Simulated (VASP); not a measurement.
# BaTe: relaxation of the atoms with PBE

BaTe:

```xyz
2
Lattice="0.0000 3.3804 3.3804 3.3804 0.0000 3.3804 3.3804 3.3804 0.0000" Properties=species:S:1:pos:R:3 pbc="T T T"
Ba    0.0000    0.0000    0.0000
Te    3.3804    3.3804    3.3804
```

```
Program                : VASP 6.6.1
Task                   : relaxation of the atoms
Functional             : PBE
Potentials or basis    : VASP PAW PBE potentials, release 64 (Ba_sv, Te)
Cutoff                 : 450 eV
k mesh                 : 7 × 7 × 7
Occupations            : fermi-dirac, width 0.0195 eV
Spin                   : non-collinear spin, zero start, spin-orbit coupling
Starting moments       : [[0.0, 0.0, 0.0], [0.0, 0.0, 0.0]] μB
Dipole correction      : no
Further INCAR settings : ALGO = Normal; EDIFF = 1e-07; IBRION = 2; EDIFFG = -0.03; NSW = 60
```

```json
{"Pressure after relaxing": "5.5 GPa", "Net moment": "0.00 μB per cell", "Valence electrons inside the program's atomic spheres": "Ba 7.96; Te 3.52"}
```

Final structure:
```
CELL_PARAMETERS angstrom
0.00000 3.38042 3.38042
3.38042 0.00000 3.38042
3.38042 3.38042 0.00000
ATOMIC_POSITIONS crystal
Ba 0.00000 0.00000 0.00000
Te 0.50000 0.50000 0.50000
```

Moments on the atoms (μB; x, y, z):
```
Ba  0.00 0.00 0.00
Te  0.00 0.00 0.00
```

It took 2.2 min on 1 thread of Intel(R) Xeon(R) Platinum 8488C (Sapphire Rapids), with other jobs on the host, peak memory 0.4 GiB.

Caveat: the relaxation stopped at its first step, so nothing moved.
